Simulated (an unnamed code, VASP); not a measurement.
# One calculation of InGaP2, two programs

```
CELL_PARAMETERS angstrom
3.96153 0.00000 0.00000
0.00000 3.96153 0.00000
0.00000 0.00000 5.64206
ATOMIC_POSITIONS crystal
Ga 0.00000 0.00000 0.00000
P 0.00000 0.50000 0.22919
P 0.50000 0.00000 0.77081
In 0.50000 0.50000 0.50000
```

Alike in both runs: task single point; functional PBE; k mesh 6 × 6 × 4; no spin polarisation.

|  | VASP | unnamed code |
| --- | --- | --- |
| version | VASP 6.6.1 | unnamed code |
| potentials or method | VASP PAW PBE potentials, release 64 (Ga_d, P, In_d) | plane waves, PAW |
| plane-wave cutoff (eV) | 500 | 420 |
| occupations | gaussian, width 0.01 eV | fixed |
| valence electrons in the cell | 36 | 36 |

```tsv
	VASP	unnamed code	unnamed code less VASP
gap on the k mesh at the Fermi level (eV)	1.12	1.12	+0.003
pressure (GPa)	4.7	4.8	+0.07
rms of the force components (eV/Å)	0.027	0.029	+0.0016
```

Run times:

- unnamed code: 3.6 s of wall time on 2 threads of an Arm Neoverse V1, started by `dft run input.yaml --threads 2 --pin off --max-ram 2764MiB --backend cpu --events-out ev --progress --plain --runs-dir out`.

Each run was timed once on a host shared with other jobs, which can slow it. A run may also have computed things that aren't shown. The unnamed code was a development build. These times show the scale of the cost.
